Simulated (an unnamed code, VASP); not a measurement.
# One calculation of K2Ca3Cl, two programs

```
K Ca Cl
1.0
     6.00746    0.00000    0.00000
    -3.00373    5.20261    0.00000
     0.00000    0.00000    9.63947
K Ca Cl
2 3 1
Direct
  0.66667 0.33333 0.36447
  0.33333 0.66667 0.63553
  0.66667 0.33333 0.90726
  0.33333 0.66667 0.09274
  0.00000 0.00000 0.00000
  0.00000 0.00000 0.50000
```

Change from the starting cell: species swapped into the Ca2H3Br type (P-3m1, No. 164).

Alike in both runs: functional PBE; k mesh 6 × 6 × 4; occupations gaussian, width 0.1 eV; no spin polarisation.

The unnamed code relaxed the structure, and its values are those at the end. VASP's run is a single point on that final structure, the one shown.

|  | VASP | unnamed code |
| --- | --- | --- |
| version | VASP 6.6.1 | unnamed code |
| potentials or method | VASP PAW PBE potentials, release 64 (K_sv, Ca_sv, Cl) | scalar-relativistic, plane waves, PAW |
| plane-wave cutoff (eV) | 520 | 420 |
| valence electrons in the cell | 55 | 55 |

```csv
,VASP,unnamed code,unnamed code less VASP
gap on the k mesh at the Fermi level (eV),none,none,-
pressure (GPa),0.0,0.0,+0.01
```

A gap of «none» marks a metal or a gap that the smearing closes.

How long it took:

- unnamed code: 136 s of wall time on 1 thread of an Arm Neoverse N1, started by `dft run input.yaml --threads 1 --pin off --max-ram 2560MiB --backend cpu --events-out ev --progress --plain --runs-dir out`.

Each run was timed once on a shared host, so it is rough. The unnamed code's time covers its whole relaxation, of 5 steps. The unnamed code was a development build.
